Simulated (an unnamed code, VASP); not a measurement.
# RbCl in VASP and in the unnamed code

File INCAR:

```
ALGO = Normal ; EDIFF = 1E-6
ENCUT = 500 ; GGA = PE
GGA_COMPAT = False ; ISIF = 2
ISMEAR = -1 ; LASPH = True
LCHARG = False ; LREAL = False
LWAVE = False ; NBANDS = 15
NELM = 120 ; PREC = Accurate
SIGMA = 0.05
```

Contents of KPOINTS:

```
k-points
0
Gamma
  7 7 7
```

File POSCAR:

```
RbCl
1.0
    0.0000000000      3.3170838881      3.3170838881
    3.3170838881      0.0000000000      3.3170838881
    3.3170838881      3.3170838881      0.0000000000
Rb Cl
1 1
Direct
    0.0000000000      0.0000000000      0.0000000000
    0.5000000000      0.5000000000      0.5000000000
```

Contents of input.yaml:

```yaml
crystal:
  lattice:
    - [0.0, 3.3170838881, 3.3170838881]
    - [3.3170838881, 0.0, 3.3170838881]
    - [3.3170838881, 3.3170838881, 0.0]
  atoms:
    - { symbol: Rb, position: [0.0, 0.0, 0.0] }
    - { symbol: Cl, position: [0.5, 0.5, 0.5] }
kpoints:
  mp_grid: { grid: [7, 7, 7] }
scf:
  occupations: { method: fermi_dirac, width: 0.05 }
hamiltonian:
  xc: pbe
  pseudopotentials: { kind: all_electron, lapw: { basis_error: 0.0005 } }
output:
  forces: true
  stress: true
  eigenvalues: true
```

Change from the starting cell: volume scaled by 1.04.

Alike in both runs: task single point; functional PBE; k mesh 7 × 7 × 7; occupations fermi-dirac, width 0.05 eV; no spin polarisation.

```csv
,VASP,unnamed code
version,VASP 6.6.1,unnamed code
potentials or method,"VASP PAW PBE potentials, release 64 (Rb_sv, Cl), cutoff 500 eV","all-electron LAPW, scalar-relativistic"
```

|  | VASP | unnamed code | unnamed code less VASP |
| --- | --- | --- | --- |
| gap on the k mesh at the Fermi level (eV) | 4.92 | 4.92 | +0.003 |
| least direct gap on the mesh (eV) | 4.92 | 4.92 | +0.003 |
| pressure (GPa) | 0.4 | 0.4 | +0.01 |

The unnamed code ran all-electron here, and VASP with PAW potentials.

Time and hardware:

|  | VASP | unnamed code |
| --- | --- | --- |
| wall time | not given | 3.3 s |
| run on | 1 core | 1 thread |
| processor | AMD EPYC 7R13 | Arm Neoverse V2 |
| launch command | `mpirun -np 1 vasp_std > vasp.out` | `dft run input.yaml --threads 1 --pin off --max-ram 2560MiB --backend cpu --events-out ev --progress --plain --runs-dir out` |

Each run was timed once on a shared host, so it is rough. A time includes anything else that the run computed. The unnamed code was a development build. These times show the scale of the cost.
